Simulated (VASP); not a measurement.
Write the native input for VASP 6.6.1 that does the following.

* Task: relaxation of cell and atoms
* Functional: PBE
* Potentials or basis: VASP PAW PBE potentials, release 64 (Mg_sv, Zn, O)
* Cutoff: 840 eV
* k mesh: 4 × 4 × 4
* Occupations: gaussian, width 0.2 eV
* Spin: no spin polarisation
* Dipole correction: no
* Further INCAR settings: ALGO = Normal; EDIFF = 1e-07; IBRION = 2; EDIFFG = -0.08; NSW = 36; ISIF = 3

The structure of MgZn4O lies in POSCAR:

```
MgZn4O
1.0
   -2.6580845200      2.6580845200      3.5209605600
    2.6580845200     -2.6580845200      3.5209605600
    2.6580845200      2.6580845200     -3.5209605600
Mg Zn O
1 4 1
Direct
    0.5000000000      0.5000000000      0.0000000000
    0.3702849700      0.8702849700      0.5000000000
    0.8702849700      0.3702849700      0.5000000000
    0.6297150300      0.1297150300      0.5000000000
    0.1297150300      0.6297150300      0.5000000000
    0.0000000000      0.0000000000      0.0000000000
```

The cell was generated, and may not be a known phase.

One way to write it, as run:

INCAR

```
SYSTEM = MgZn4O
PREC     = Accurate       ! precision mode
ENCUT    = 840            ! plane-wave cutoff, eV
EDIFF    = 1E-7           ! SCF threshold, eV
ISMEAR   = 0              ! smearing method
SIGMA    = 0.2            ! smearing width, eV
LREAL    = .FALSE.        ! projectors in reciprocal space
LASPH    = .TRUE.         ! aspherical terms in the spheres
NELM     = 120            ! most SCF steps
ALGO     = Normal         ! electronic algorithm
ISIF     = 3              ! what is computed and relaxed
LWAVE    = .FALSE.        ! write WAVECAR
LCHARG   = .FALSE.        ! write CHGCAR
GGA      = PE             ! functional
IBRION   = 2              ! ionic algorithm
NSW      = 36             ! ionic steps
EDIFFG   = -0.08          ! ionic threshold
GGA_COMPAT= .FALSE.      
NELMIN   = 4
```

KPOINTS

```
Automatic mesh
0
G
  4 4 4
  0 0 0
```

Potentials or basis: VASP PAW PBE potentials, release 64 (Mg_sv, Zn, O).

Run with:

```sh
$ cat potpaw_PBE.64/Mg_sv/POTCAR potpaw_PBE.64/Zn/POTCAR potpaw_PBE.64/O/POTCAR > POTCAR
$ mpirun -np 1 vasp_std > vasp.out
```

Results of the run:

```json
{"Relaxed volume": "17.74 Å³/atom", "Relaxed cell": "a = 6.023 Å, b = 6.023 Å, c = 6.023 Å, α = 135.34°, β = 135.34°, γ = 65.01°", "Space group after relaxing (to 0.1 Å)": "I4/mmm (No. 139)", "Pressure after relaxing": "-0.3 GPa", "Largest force after relaxing": "0.029 eV/Å", "Band gap on the k mesh": "zero (bands 32 and 33 overlap by 1.19 eV)"}
```

Caveat: the k points lie up to 0.38 Å⁻¹ apart in the final cell, too coarse for converged energies and pressures of a metal; a cell axis changed by over 15 % at a fixed basis, so the end point is rough.

It took 40 min on 1 thread of AMD EPYC 9R45 (Zen 5) (shared host), peak memory 0.4 GiB.
